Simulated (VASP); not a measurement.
# H2CSO in VASP: relaxation of the atoms with PBE

Aim: the relaxation of the atoms of H2CSO with PBE.

Program: VASP 6.6.1. These are calculated values, not measurements. Logs are shortened: lines on timing, memory, paths and dates and some standing lists are left out, and cuts for length are marked.

**1. The cell of the first run**

The cell holds a disordered packing, 30 atoms: a = 8.785 Å, b = 8.785 Å, c = 8.785 Å, α = 90.00°, β = 90.00°, γ = 90.00°.

**2. Relaxation of the atoms, PBE**

Contents of INCAR:

```
SYSTEM = H2CSO
PREC = Accurate ; ENCUT = 520
EDIFF = 1E-7 ; ISMEAR = -1
SIGMA = 0.05 ; LREAL = Auto
LASPH = .TRUE. ; NELM = 80
ALGO = Normal ; ISIF = 2
LWAVE = .FALSE. ; LCHARG = .FALSE.
GGA = PE ; IBRION = 2
NSW = 35 ; EDIFFG = -0.3
```

Contents of KPOINTS:

```
Automatic mesh
0
G
  1 1 1
  0 0 0
```

Contents of POSCAR:

```
H2CSO
1.0
    8.7850300000      0.0000000000      0.0000000000
    0.0000000000      8.7850300000      0.0000000000
    0.0000000000      0.0000000000      8.7850300000
H O C S
12 6 6 6
Direct
    0.4535562000      0.8952734000      0.7681537000
    0.3834891000      0.9090543000      0.8122200000
    0.9014288000      0.0294541000      0.1926364000
    0.9012321000      0.0269511000      0.1087623000
    0.3711801000      0.5951234000      0.0311088000
    0.2909289000      0.5837620000      0.0093874000
    0.8588824000      0.0295908000      0.5335644000
    0.9029124000      0.0997884000      0.5467858000
    0.6547685000      0.8011501000      0.4438489000
    0.6237697000      0.8312971000      0.3719365000
    0.3192639000      0.8926528000      0.1926451000
    0.2712816000      0.9519607000      0.2275940000
    1.0821312000      0.6523810000      0.6645601000
    0.4546249000      0.1133079000      0.2292647000
    0.7369787000      0.4738324000      0.0717616000
    0.0784921000     -0.0269251000      0.8903580000
    0.7879420000      0.4075596000      0.4973664000
    0.3186140000      0.7242446000      0.5005621000
    0.9645798000      0.7106227000      0.6927222000
    0.4235139000      0.1563553000      0.3524822000
    0.8623622000      0.4339264000      0.0980298000
    0.1677010000      0.0731107000      0.8841840000
    0.8671873000      0.3602872000      0.5947781000
    0.4091488000      0.6408562000      0.4471452000
    0.8084798000      0.7879634000      0.7301196000
    0.3822007000      0.2135192000      0.5161064000
    1.0288626000      0.3809340000      0.1329120000
    0.2861642000      0.2059513000      0.8759853000
    0.9724194000      0.2975127000      0.7241340000
    0.5293725000      0.5301223000      0.3762112000
```

Potentials or basis: VASP PAW PBE potentials, release 64 (H, O, C, S).

Run with:

```console
$ cat potpaw_PBE.64/H/POTCAR potpaw_PBE.64/O/POTCAR potpaw_PBE.64/C/POTCAR potpaw_PBE.64/S/POTCAR > POTCAR
$ mpirun -np 1 vasp_gam > vasp.out
```

OUTCAR:

```text
SYSTEM = H2CSO
   PREC = Accurate
   ENCUT = 520
   EDIFF = 1E-7
   ISMEAR = -1
   LREAL = Auto
   LASPH = .TRUE.
   NELM = 80
   ISIF = 2
   GGA = PE
   IBRION = 2
   NSW = 35
   EDIFFG = -0.3

 ion  position               nearest neighbor table
   1  0.454  0.895  0.768-   2 0.74
   2  0.383  0.909  0.812-   1 0.74
   3  0.901  0.029  0.193-   4 0.74
   4  0.901  0.027  0.109-   3 0.74
   5  0.371  0.595  0.031-   6 0.74
   6  0.291  0.584  0.009-   5 0.74
[... 10 lines left out ...]
  17  0.788  0.408  0.497-  23 1.18
  18  0.319  0.724  0.501-  24 1.18
  19  0.965  0.711  0.693-  13 1.18  25 1.57
  20  0.424  0.156  0.352-  14 1.18  26 1.57
  21  0.862  0.434  0.098-  15 1.18  27 1.57
  22  0.168  0.073  0.884-  16 1.18  28 1.57
  23  0.867  0.360  0.595-  17 1.18  29 1.57
  24  0.409  0.641  0.447-  18 1.18  30 1.57
  25  0.808  0.788  0.730-  19 1.57
  26  0.382  0.214  0.516-  20 1.57
  27  0.029  0.381  0.133-  21 1.57
  28  0.286  0.206  0.876-  22 1.57
  29  0.972  0.298  0.724-  23 1.57
  30  0.529  0.530  0.376-  24 1.57

  LATTYP: Found a simple cubic cell.
 ALAT       =     8.7850300000

  Lattice vectors:

 A1 = (   8.7850300000,   0.0000000000,   0.0000000000)
 A2 = (   0.0000000000,   8.7850300000,   0.0000000000)
 A3 = (   0.0000000000,   0.0000000000,   8.7850300000)

Analysis of symmetry for initial positions (statically):
=====================================================================
 Subroutine PRICEL returns:
 Original cell was already a primitive cell.

 Routine SETGRP: Setting up the symmetry group for a
 simple cubic supercell.

 Subroutine GETGRP returns: Found  1 space group operations
 (whereof  1 operations were pure point group operations)
 out of a pool of 48 trial point group operations.

The static configuration has the point symmetry C_1 .

Analysis of symmetry for dynamics (positions and initial velocities):
=====================================================================
 Subroutine PRICEL returns:
 Original cell was already a primitive cell.

 Routine SETGRP: Setting up the symmetry group for a
 simple cubic supercell.

 Subroutine GETGRP returns: Found  1 space group operations
 (whereof  1 operations were pure point group operations)
 out of a pool of 48 trial point group operations.

The dynamic configuration has the point symmetry C_1 .

 Subroutine INISYM returns: Found  1 space group operations
 (whereof  1 operations are pure point group operations),
 and found     1 'primitive' translations

----------------------------------------------------------------------------------------

                                     Primitive cell

  volume of cell :     678.0001

  direct lattice vectors                    reciprocal lattice vectors
     8.785030000  0.000000000  0.000000000     0.113830004  0.000000000  0.000000000
     0.000000000  8.785030000  0.000000000     0.000000000  0.113830004  0.000000000
     0.000000000  0.000000000  8.785030000     0.000000000  0.000000000  0.113830004

  length of vectors
     8.785030000  8.785030000  8.785030000     0.113830004  0.113830004  0.113830004

  position of ions in fractional coordinates (direct lattice)
     0.453556200  0.895273400  0.768153700
     0.383489100  0.909054300  0.812220000
     0.901428800  0.029454100  0.192636400
     0.901232100  0.026951100  0.108762300
     0.371180100  0.595123400  0.031108800
     0.290928900  0.583762000  0.009387400
[... 22 lines left out ...]
     0.972419400  0.297512700  0.724134000
     0.529372500  0.530122300  0.376211200

  ion indices of the primitive-cell ions
   primitive index   ion index
                 1           1
                 2           2
                 3           3
                 4           4
                 5           5
                 6           6
[... 22 lines left out ...]
                29          29
                30          30

----------------------------------------------------------------------------------------

 KPOINTS: Automatic mesh

Automatic generation of k-mesh.
 Grid dimensions read from file:
 generate k-points for:    1    1    1

 Generating k-lattice:

  Cartesian coordinates                     Fractional coordinates (reciprocal lattice)
     0.113830004  0.000000000  0.000000000     1.000000000  0.000000000  0.000000000
     0.000000000  0.113830004  0.000000000     0.000000000  1.000000000  0.000000000
     0.000000000  0.000000000  0.113830004     0.000000000  0.000000000  1.000000000

  Length of vectors
     0.113830004  0.113830004  0.113830004

  Shift w.r.t. Gamma in fractional coordinates (k-lattice)
     0.000000000  0.000000000  0.000000000

 Subroutine IBZKPT returns following result:
 ===========================================

 Found      1 irreducible k-points:

 Following reciprocal coordinates:
            Coordinates               Weight
  0.000000  0.000000  0.000000      1.000000
   k-points           NKPTS =      1   k-points in BZ     NKDIM =      1   number of bands    NBANDS=     70
   number of dos      NEDOS =    301   number of ions     NIONS =     30
   total plane-waves  NPLWV = 343000
   dimension x,y,z NGX =    70 NGY =   70 NGZ =   70
   dimension x,y,z NGXF=   140 NGYF=  140 NGZF=  140
   ions per type =              12   6   6   6
   NGX,Y,Z   is equivalent  to a cutoff of  13.25, 13.25, 13.25 a.u.
   NGXF,Y,Z  is equivalent  to a cutoff of  26.49, 26.49, 26.49 a.u.
 SYSTEM =  H2CSO
   PREC   = accura    normal or accurate (medium, high low for compatibility)
   ISTART =      0    job   : 0-new  1-cont  2-samecut
   ICHARG =      2    charge: 1-file 2-atom 10-const
   ISPIN  =      1    spin polarized calculation?
   LNONCOLLINEAR =      F non collinear calculations
   LSORBIT =      F    spin-orbit coupling
   LASPH  =      T    aspherical Exc in radial PAW
   ENCUT  =  520.0 eV  38.22 Ry    6.18 a.u.  16.33 16.33 16.33*2*pi/ulx,y,z
   NELM   =     80;   NELMIN=  2; NELMDL= -5     # of ELM steps
   EDIFF  = 0.1E-06   stopping-criterion for ELM
   LREAL  =      T    real-space projection
   EDIFFG = -.3E+00   stopping-criterion for IOM
   NSW    =     35    number of steps for IOM
   IBRION =      2    ionic relax: 0-MD 1-quasi-New 2-CG
   NFREE  =      1    steps in history (QN), initial steepest desc. (CG)
   ISIF   =      2    stress and relaxation
   ISYM   =      2    0-nonsym 1-usesym 2-fastsym
   POTIM  = 0.5000    time-step for ionic-motion
   TEBEG  =    0.0;   TEEND  =   0.0 temperature during run
   PSTRESS=    0.0 pullay stress
   NELECT =     108.0000    total number of electrons
   NUPDOWN=      -1.0000    fix difference up-down
   EMIN   =  10.00;   EMAX   =-10.00  energy-range for DOS
   EFERMI =   0.00;   METHOD = LEGACY
   ISMEAR =    -1;   SIGMA  =   0.05  broadening in eV -4-tet -1-fermi 0-gaus
   EFERMI_NEDOS =   21; number of points for ismear=-14 and -15
   IALGO  =     38    algorithm
   IMIX   =      4    mixing-type and parameters
     AMIX     =   0.40;   BMIX     =  1.00
     AMIX_MAG =   1.60;   BMIX_MAG =  1.00
  volume/ion in A,a.u.               =      22.60       152.51
  Fermi-wavevector in a.u.,A,eV,Ry     =   0.887441  1.677020 10.715290  0.787552
  Thomas-Fermi vector in A             =   2.008740
   LORBIT       =      0    0 simple, 1 ext, 2 COOP (PROOUT), +10 PAW based schemes
   GGA     = PE    functional components
   LHFCALC =     F    Hartree Fock is set to
   AEXX    =    0.0000 exact exchange contribution
   IVDW    =     0    specifies the selected vdW correction
   LEPSILON=     F    determine dielectric tensor
   LRPA    =     F    only Hartree local field effects (RPA)
 conjugate gradient relaxation of ions
 non-spin polarized calculation
  energy-cutoff  :      520.00
  volume of cell :      678.00
 maximum number of plane-waves:      9139
 NGX is ok and might be reduce to    70
   NGX = 33   NGY = 33   NGZ = 33

--------------------------------------- Ionic step        1  -------------------------------------------

 number of electron     107.9999997 magnetization

 Free energy of the ion-electron system (eV)
  ---------------------------------------------------
  ext. energy  EPLUGINS =         0.00000000
  ---------------------------------------------------
  free energy    TOTEN  =      -158.45728146 eV

  energy without entropy =     -158.45728146  energy(sigma->0) =     -158.45728146

------------------------ aborting loop because EDIFF is reached ----------------------------------------

  FORCE on cell =-STRESS in cart. coord.  units (eV):
  Direction    XX          YY          ZZ          XY          YZ          ZX
  --------------------------------------------------------------------------------------
  -------------------------------------------------------------------------------------
  Total        3.0448106      5.9814251      2.7990188      2.0037403     -0.1080971      0.7812068
  in kB        7.1951710     14.1346644      6.6143421      4.7350250     -0.2554435      1.8460645
  external PRESSURE =       9.3147258 kB  Pullay stress =       0.0000000 kB
[... 173 lines left out ...]
  FREE ENERGIE OF THE ION-ELECTRON SYSTEM (eV)
  ---------------------------------------------------
  free  energy   TOTEN  =      -158.5316126481 eV

  energy  without entropy=     -158.5316126481  energy(sigma->0) =     -158.53161265

[... ionic steps 4 to 15 ...]

--------------------------------------- Ionic step       16  -------------------------------------------

 number of electron     108.0000003 magnetization

------------------------ aborting loop because EDIFF is reached ----------------------------------------
[... 123 lines left out ...]
--------------------------------------- Ionic step       18  -------------------------------------------

 number of electron     108.0000003 magnetization

 Free energy of the ion-electron system (eV)
  ---------------------------------------------------
  ext. energy  EPLUGINS =         0.00000000
  ---------------------------------------------------
  free energy    TOTEN  =      -159.35470233 eV

  energy without entropy =     -159.35470233  energy(sigma->0) =     -159.35470233

 E-fermi :  -2.3951     XC(G=0):  -5.8456

 val. band max:       -3.6193393572   @ k =   0.0000   0.0000   0.0000
 cond. band min:       0.9311245706   @ k =   0.0000   0.0000   0.0000
 fundamental gap:      4.5504639278
 Fermi energy:        -2.3950998127

 k-point     1 :       0.0000    0.0000    0.0000
  band No.  band energies     occupation
      1     -25.2212      2.00000
      2     -25.1575      2.00000
      3     -25.1008      2.00000
      4     -25.0616      2.00000
      5     -25.0126      2.00000
      6     -24.8230      2.00000
[... 58 lines left out ...]
     65       1.7383      0.00000
     66       1.8198      0.00000
 [bands above 66 left out]

------------------------ aborting loop because EDIFF is reached ----------------------------------------

  FORCE on cell =-STRESS in cart. coord.  units (eV):
  Direction    XX          YY          ZZ          XY          YZ          ZX
  --------------------------------------------------------------------------------------
  -------------------------------------------------------------------------------------
  Total        2.9573863      4.0403526      2.6261268      0.2673882     -0.1530598     -0.0740043
  in kB        6.9885793      9.5477294      6.2057823      0.6318632     -0.3616946     -0.1748791
  external PRESSURE =       7.5806970 kB  Pullay stress =       0.0000000 kB
[... 45 lines left out ...]
  FREE ENERGIE OF THE ION-ELECTRON SYSTEM (eV)
  ---------------------------------------------------
  free  energy   TOTEN  =      -159.3547023252 eV

  energy  without entropy=     -159.3547023251  energy(sigma->0) =     -159.35470233

 reached required accuracy - stopping structural energy minimisation
```

Run time: 13 min. Hardware: 1 thread of Intel Xeon 6975P-C (Granite Rapids), shared host; peak memory 0.77 GiB.

Results:

* Free energy: -159.3547 eV
* Energy gained by relaxing: 29.9 meV/atom
* Ionic steps: 18
* Pressure after relaxing: 0.8 GPa
* Largest force after relaxing: 0.283 eV/Å

Forces on the atoms (eV/Å):
```
H    0.210 -0.052 -0.182
H   -0.109 -0.085  0.160
H   -0.027  0.009  0.218
H   -0.020 -0.050 -0.178
H    0.168  0.014  0.023
H   -0.158  0.005 -0.088
H   -0.090 -0.113 -0.075
H    0.142  0.098 -0.011
H    0.081 -0.013  0.117
H   -0.036  0.128 -0.181
H    0.091 -0.080 -0.103
H   -0.127  0.063  0.068
O   -0.009  0.104  0.039
O    0.051  0.056  0.091
O   -0.106 -0.006 -0.042
O   -0.029 -0.024 -0.007
O    0.107 -0.004 -0.058
O    0.118  0.114  0.007
C    0.058  0.128  0.001
C   -0.046 -0.155  0.119
C   -0.053  0.036  0.070
C    0.057 -0.069  0.029
C   -0.125 -0.086  0.163
C   -0.089 -0.133 -0.101
S   -0.129 -0.086  0.106
S    0.022 -0.141 -0.184
S    0.085  0.049  0.092
S    0.119  0.128  0.087
S   -0.097 -0.088 -0.187
S   -0.059  0.252  0.007
```

Stress tensor (GPa, compression positive):
```
 0.70  0.06 -0.02
 0.06  0.95 -0.04
-0.02 -0.04  0.62
```

Step by step:
```
step  energy change (eV)  largest force (eV/Å)  pressure (GPa)
   1              0.0000                0.8775            0.93
   2              0.0816                2.8063            2.61
   3             -0.0743                0.9602            1.58
   4              0.0031                4.6999            1.43
   5             -0.1079                1.1178            1.50
   6             -0.1836                1.0143            1.47
   7             -0.3650                0.7182            1.33
   8             -0.5350                1.0726            0.88
   9             -0.5845                2.1420            1.08
  10             -0.5959                1.3522            1.01
  11             -0.6616                0.9484            0.80
  12             -0.6963                0.8183            0.48
  13             -0.7685                0.8052            0.52
  14             -0.8297                2.2644            0.55
  15             -0.8727                1.3027            0.64
  16             -0.8926                0.3626            0.77
  17             -0.8926                0.3551            0.76
  18             -0.8974                0.2826            0.76
```

Final structure:
```yaml
crystal:
  lattice:
    - [8.78503, 0.00000, 0.00000]
    - [0.00000, 8.78503, 0.00000]
    - [0.00000, 0.00000, 8.78503]
  atoms:
    - { symbol: H, position: [0.46089, 0.88626, 0.76183] }
    - { symbol: H, position: [0.39442, 0.89390, 0.81318] }
    - { symbol: H, position: [0.89727, 0.02782, 0.19703] }
    - { symbol: H, position: [0.89742, 0.02197, 0.11253] }
    - { symbol: H, position: [0.37301, 0.59459, 0.03024] }
    - { symbol: H, position: [0.29175, 0.58622, 0.00716] }
    - { symbol: H, position: [0.85243, 0.01498, 0.51460] }
    - { symbol: H, position: [0.90467, 0.07999, 0.52991] }
    - { symbol: H, position: [0.66726, 0.82673, 0.44198] }
    - { symbol: H, position: [0.63526, 0.85830, 0.37006] }
    - { symbol: H, position: [0.29978, 0.86827, 0.18576] }
    - { symbol: H, position: [0.24196, 0.91935, 0.22095] }
    - { symbol: O, position: [0.07551, 0.65837, 0.67326] }
    - { symbol: O, position: [0.49500, 0.15312, 0.23205] }
    - { symbol: O, position: [0.73516, 0.47033, 0.06803] }
    - { symbol: O, position: [0.09304, 0.97373, 0.89189] }
    - { symbol: O, position: [0.80330, 0.39808, 0.48454] }
    - { symbol: O, position: [0.32555, 0.74107, 0.49620] }
    - { symbol: C, position: [0.95459, 0.70814, 0.70086] }
    - { symbol: C, position: [0.44069, 0.16610, 0.35379] }
    - { symbol: C, position: [0.86024, 0.43705, 0.10150] }
    - { symbol: C, position: [0.18139, 0.07392, 0.89783] }
    - { symbol: C, position: [0.87092, 0.36814, 0.59605] }
    - { symbol: C, position: [0.39918, 0.64789, 0.43475] }
    - { symbol: S, position: [0.79400, 0.77394, 0.73714] }
    - { symbol: S, position: [0.36849, 0.18193, 0.51541] }
    - { symbol: S, position: [0.02606, 0.39284, 0.14554] }
    - { symbol: S, position: [0.29994, 0.20513, 0.90590] }
    - { symbol: S, position: [0.95877, 0.32952, 0.74533] }
    - { symbol: S, position: [0.49552, 0.52393, 0.35201] }
```

Levels at points of the mesh, in eV from the Fermi level:
| k point | band 52 | band 53 | band 54 | band 55 | band 56 | band 57 |
| --- | --- | --- | --- | --- | --- | --- |
| (0.00, 0.00, 0.00) | -1.49 | -1.38 | -1.22 | 3.33 | 3.36 | 3.49 |

Caveat: the k points lie up to 0.72 Å⁻¹ apart; the relaxation stopped at a loose force limit of 0.3 eV/Å, so its end isn't a converged minimum.
